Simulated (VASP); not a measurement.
# AlCo3 (Im-3m) in VASP: a series of runs, part 2 of 2

VASP 6.6.1.

## Step 4: Single point, PBE, collinear spin, ferromagnetic start

Contents of INCAR:

```
SYSTEM = AlCo3
  PREC = Accurate
  ENCUT = 600
  EDIFF = 1E-6
  ISMEAR = 0
  SIGMA = 0.1
  LREAL = .False.
  LASPH = .True.
  NELM = 200
  ALGO = Normal
  ISIF = 2
  LWAVE = .False.
  LCHARG = .False.
  ISPIN = 2
  MAGMOM = 0 1.63 1.63 1.63
  LORBIT = 11
  LMAXMIX = 4
  GGA = PE
  NBANDS = 27
  GGA_COMPAT = .False.
```

Contents of KPOINTS:

```
regular mesh
0
Gamma
  14 14 14
  0 0 0
```

Contents of POSCAR:

```
AlCo3
1.0
   -2.3716218143      2.3716218143      2.3716218143
    2.3716218143     -2.3716218143      2.3716218143
    2.3716218143      2.3716218143     -2.3716218143
Al Co
1 3
Direct
    0.0000000000      0.0000000000      0.0000000000
    0.0000000000      0.5000000000      0.5000000000
    0.5000000000      0.0000000000      0.5000000000
    0.5000000000      0.5000000000      0.0000000000
```

Potentials or basis: VASP PAW PBE potentials, release 64 (Al, Co).

Run with:

```sh
$ cat potpaw_PBE.64/Al/POTCAR potpaw_PBE.64/Co/POTCAR > POTCAR
$ mpirun -np 1 vasp_std > vasp.out
```

OUTCAR:

```text
SYSTEM = AlCo3
   PREC = Accurate
   ENCUT = 600
   EDIFF = 1E-6
   ISMEAR = 0
   LREAL = .False.
   LASPH = .True.
   NELM = 200
   ISIF = 2
   ISPIN = 2
   LORBIT = 11
   GGA = PE

 ion  position               nearest neighbor table
   1  0.000  0.000  0.000-   2 2.37   3 2.37   4 2.37   2 2.37   3 2.37   4 2.37
   2  0.000  0.500  0.500-   1 2.37   3 2.37   4 2.37   1 2.37   4 2.37   3 2.37
   3  0.500  0.000  0.500-   1 2.37   2 2.37   4 2.37   4 2.37   1 2.37   2 2.37
   4  0.500  0.500  0.000-   1 2.37   2 2.37   3 2.37   3 2.37   2 2.37   1 2.37

  LATTYP: Found a body centered cubic cell.
 ALAT       =     4.7432436286

  Lattice vectors:

 A1 = (  -2.3716218143,   2.3716218143,   2.3716218143)
 A2 = (   2.3716218143,  -2.3716218143,   2.3716218143)
 A3 = (   2.3716218143,   2.3716218143,  -2.3716218143)

Analysis of symmetry for initial positions (statically):
=====================================================================
 Subroutine PRICEL returns:
 Original cell was already a primitive cell.

 Routine SETGRP: Setting up the symmetry group for a
 body centered cubic supercell.

 Subroutine GETGRP returns: Found 48 space group operations
 (whereof 48 operations were pure point group operations)
 out of a pool of 48 trial point group operations.

The static configuration has the point symmetry O_h .

Analysis of symmetry for dynamics (positions and initial velocities):
=====================================================================
 Subroutine PRICEL returns:
 Original cell was already a primitive cell.

 Routine SETGRP: Setting up the symmetry group for a
 body centered cubic supercell.

 Subroutine GETGRP returns: Found 48 space group operations
 (whereof 48 operations were pure point group operations)
 out of a pool of 48 trial point group operations.

The dynamic configuration has the point symmetry O_h .

Analysis of structural, dynamic, and magnetic symmetry:
=====================================================================
[... 166 lines left out ...]
 cond. band min:       8.2534815734   @ k =   0.3571   0.1429   0.1429
 fundamental gap:      0.0066909176
 Fermi energy:         8.2532897784

 spin component 1

 k-point     1 :       0.0000    0.0000    0.0000
  band No.  band energies     occupation
      1      -0.8341      1.00000
      2       4.0354      1.00000
      3       4.0354      1.00000
      4       4.0354      1.00000
      5       4.7094      1.00000
      6       4.7094      1.00000
[... 709 lines left out ...]
     26      20.7991      0.00000
     27      21.1697      0.00000

 [... further k-points ...]

 spin component 2

 k-point     1 :       0.0000    0.0000    0.0000
  band No.  band energies     occupation
      1      -0.7890      1.00000
      2       5.2912      1.00000
      3       5.2912      1.00000
      4       5.2912      1.00000
      5       5.6509      1.00000
      6       5.6509      1.00000
[... 709 lines left out ...]
     26      21.0197      0.00000
     27      21.4335      0.00000

 [... further k-points ...]

------------------------ aborting loop because EDIFF is reached ----------------------------------------

  FORCE on cell =-STRESS in cart. coord.  units (eV):
  Direction    XX          YY          ZZ          XY          YZ          ZX
  --------------------------------------------------------------------------------------
  -------------------------------------------------------------------------------------
  Total       -0.1248049     -0.1248049     -0.1248049      0.0000000      0.0000000      0.0000000
  in kB       -3.7475369     -3.7475369     -3.7475369      0.0000000      0.0000000      0.0000000
  external PRESSURE =      -3.7475369 kB  Pullay stress =       0.0000000 kB

 VOLUME and BASIS-vectors are now :
 -----------------------------------------------------------------------------
  energy-cutoff  :      600.00
  volume of cell :       53.36
      direct lattice vectors                 reciprocal lattice vectors
    -2.371621814  2.371621814  2.371621814     0.000000000  0.210826194  0.210826194
     2.371621814 -2.371621814  2.371621814     0.210826194  0.000000000  0.210826194
     2.371621814  2.371621814 -2.371621814     0.210826194  0.210826194  0.000000000

 POSITION                                       TOTAL-FORCE (eV/Angst)
 -----------------------------------------------------------------------------------
      0.00000      0.00000      0.00000         0.000000     -0.000000      0.000000
      2.37162      0.00000      0.00000         0.000000     -0.000000     -0.000000
      0.00000      2.37162      0.00000         0.000000      0.000000     -0.000000
      0.00000      0.00000      2.37162        -0.000000     -0.000000      0.000000
 -----------------------------------------------------------------------------------
    total drift:                                0.000000      0.000000     -0.000000

  FREE ENERGIE OF THE ION-ELECTRON SYSTEM (eV)
  ---------------------------------------------------
  free  energy   TOTEN  =       -22.7816438728 eV

  energy  without entropy=      -22.7627916241  energy(sigma->0) =      -22.77221775

 total charge

# of ion       s       p       d       tot
------------------------------------------
    1        0.445   0.379   0.000   0.825
    2        0.486   0.387   7.340   8.213
    3        0.486   0.387   7.340   8.213
    4        0.486   0.387   7.340   8.213
--------------------------------------------------
tot          1.904   1.539  22.021  25.464

 magnetization (x)

# of ion       s       p       d       tot
------------------------------------------
    1        0.004  -0.016   0.000  -0.012
    2        0.005   0.001   1.489   1.495
    3        0.005   0.001   1.489   1.495
    4        0.005   0.001   1.489   1.495
--------------------------------------------------
tot          0.020  -0.014   4.468   4.474
```

stdout:

```text
POSCAR found type information on POSCAR AlCo
 POSCAR found :  2 types and       4 ions
 scaLAPACK will be used
 LDA part: xc-table for (Slater+PW92), standard interpolation
 POSCAR, INCAR and KPOINTS ok, starting setup
 FFT: planning ... GRIDC
 FFT: planning ... GRID_SOFT
 FFT: planning ... GRID
 WAVECAR not read
 entering main loop
```

It took 9.6 min on 1 thread of Oxide Virtual Turin-like, shared host; peak memory 0.39 GiB.

Results:

```
Free energy                                           : -22.7816 eV
Pressure                                              : -0.4 GPa
Net moment                                            : 4.41 μB per cell
Site moments                                          : Al -0.01; Co +1.50 μB
Valence electrons inside the program's atomic spheres : Al 0.82; Co 8.21
```

Levels at points of the mesh, in eV from the Fermi level:
Spin up:
```csv
k point,band 13,band 14,band 15,band 16,band 17,band 18,band 19,band 20,band 21,band 22
"(0.00, 0.00, 0.00)",-1.18,-1.18,-1.18,0.26,2.22,2.22,2.22,4.58,4.58,4.58
"(0.50, 0.00, 0.00)",-2.00,-1.56,-1.39,-1.27,-1.22,1.96,2.26,2.86,3.84,7.58
"(0.50, 0.50, 0.50)",-1.78,-1.54,-1.54,-1.17,-1.17,-1.17,2.14,2.14,2.18,9.37
```
Spin down:
```csv
k point,band 11,band 12,band 13,band 14,band 15,band 16
"(0.00, 0.00, 0.00)",0.15,0.15,0.85,0.85,0.85,1.51
"(0.50, 0.00, 0.00)",-1.01,-0.51,-0.40,-0.09,0.17,0.56
"(0.50, 0.50, 0.50)",-0.66,-0.66,-0.10,-0.10,-0.10,0.82
```

## Step 5: Summary

```tsv
task	cell	k mesh	gap on the mesh (eV)	pressure (GPa)	moment (μB)
single point	a = 4.106 Å, angles 109.5°, 4 atoms	6 × 6 × 6	none	-0.7	4.29
relaxation of cell and atoms	relaxed from a = 4.108 Å, angles 109.5°, 4 atoms	6 × 6 × 6	none	0.0	4.28
single point	a = 4.108 Å, angles 109.5°, 4 atoms	14 × 14 × 14	none	-0.4	4.41
```

Alike in all rows: level PBE; potentials or basis VASP PAW PBE potentials, release 64 (Al, Co); spin collinear, ferromagnetic start; cutoff (eV) 600; smearing gaussian 0.1 eV.

Absolute energies hang on the potentials; compare differences alone.

The gap in the log of VASP goes by the Fermi energy; the results here count the filled bands.